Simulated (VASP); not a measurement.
Write the native input for VASP 6.6.1 that does the following.

| Item | Value |
| --- | --- |
| Task | single point |
| Functional | PBE |
| Potentials or basis | VASP PAW PBE potentials, release 64 (Ag) |
| Cutoff | 520 eV |
| k mesh | 14 × 10 × 1 |
| Occupations | fermi-dirac, width 0.08 eV |
| Spin | no spin polarisation |
| Dipole correction | yes |
| Further INCAR settings | ALGO = Normal; EDIFF = 1e-06; NBANDS = 30 |

The structure of Ag lies in POSCAR:

```
Ag
1.0
    2.9333909037      0.0000000000      0.0000000000
    0.0000000000      4.1484411997      0.0000000000
    0.0000000000      0.0000000000     20.4001000000
Ag
4
Direct
    0.2500000000      0.2500000000      0.3975521128
    0.7500000000      0.7500000000      0.4607409066
    0.2500000000      0.2500000000      0.5392590914
    0.7500000000      0.7500000000      0.6024478888
```

One way to write it, as run:

INCAR

```
SYSTEM = Ag
PREC     = Accurate       ! precision mode
ENCUT    = 520            ! plane-wave cutoff, eV
EDIFF    = 1E-6           ! SCF threshold, eV
ISMEAR   = -1             ! smearing method
SIGMA    = 0.08           ! smearing width, eV
LREAL    = .False.        ! projectors in reciprocal space
LASPH    = .True.         ! aspherical terms in the spheres
NELM     = 100            ! most SCF steps
ALGO     = Normal         ! electronic algorithm
ISIF     = 2              ! what is computed and relaxed
LWAVE    = .False.        ! write WAVECAR
LCHARG   = .True.         ! write CHGCAR
LDIPOL   = .True.       
IDIPOL   = 3            
DIPOL    = 0.5 0.5 0.500
GGA      = PE             ! functional
LELF     = .True.         ! ELF
LVHAR    = .True.       
LVACPOTAV= .True.       
NBANDS   = 30             ! bands
```

KPOINTS

```
Automatic mesh
0
Gamma
  14 10 1
  0 0 0
```

Potentials or basis: VASP PAW PBE potentials, release 64 (Ag).

Run with:

```console
$ cat potpaw_PBE.64/Ag/POTCAR > POTCAR
$ mpirun -np 1 vasp_std > vasp.out
```

It gave:

```yaml
Largest_force: 0.006 eV/Å
Band_gap_on_the_k_mesh: zero (band 22 reaches 0.56 eV, above the bottom of band 23 at -2.16 eV)
```

Run time: 4 min on 1 thread of Intel(R) Xeon(R) 6975P-C (Granite Rapids), on a shared host, peak memory 0.48 GiB.
